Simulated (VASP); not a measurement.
**CoSi: single point with PBE**

Crystal: CoSi.

```
Co Si
1.0
     4.29372    0.00000    0.00000
     0.00000    4.29372    0.00000
     0.00000    0.00000    4.29372
Co Si
4 4
Direct
  0.14760 0.14760 0.14760
  0.35240 0.85240 0.64760
  0.64760 0.35240 0.85240
  0.85240 0.64760 0.35240
  0.84422 0.84422 0.84422
  0.65578 0.15578 0.34422
  0.34422 0.65578 0.15578
  0.15578 0.34422 0.65578
```

- Program: VASP 6.6.1
- Task: single point
- Functional: PBE
- Potentials or basis: VASP PAW PBE potentials, release 64 (Co, Si)
- Cutoff: 520 eV
- k mesh: 8 × 8 × 8
- Occupations: gaussian, width 0.1 eV
- Spin: no spin polarisation
- Dipole correction: no
- Further INCAR settings: ALGO = Normal; EDIFF = 1e-07; NBANDS = 36

| Item | Value |
| --- | --- |
| Pressure | 25.7 GPa |
| Largest force | 0.003 eV/Å |
| Band gap on the k mesh | zero (bands 26 and 27 overlap by 0.24 eV) |

Forces in eV/Å, atoms in the order of the input:
```
Co   0.000  0.000  0.000
Co   0.000  0.000  0.000
Co   0.000  0.000  0.000
Co   0.000  0.000  0.000
Si   0.002  0.002  0.002
Si  -0.002 -0.002  0.002
Si   0.002 -0.002 -0.002
Si  -0.002  0.002 -0.002
```

Levels at points of the mesh, in eV from the Fermi level:
```tsv
k point	band 24	band 25	band 26	band 27	band 28	band 29
(0.00, 0.00, 0.00)	-0.90	-0.01	-0.01	-0.01	2.93	2.93
(0.50, 0.00, 0.00)	-0.73	-0.57	-0.57	1.12	1.12	1.81
(0.50, 0.50, 0.00)	-1.14	-0.06	-0.06	0.69	0.69	2.37
(0.50, 0.50, 0.50)	-1.42	-0.26	-0.26	-0.26	-0.26	6.06
```

Wall time 65 s on 1 thread of AMD EPYC 9R45 96-Core Processor (Zen 5), with other jobs on the host, peak memory 0.21 GiB.

Caveat: the cell stands under pressure. Spin polarisation is off, so any magnetic state and its effect on volume and gap are missing.
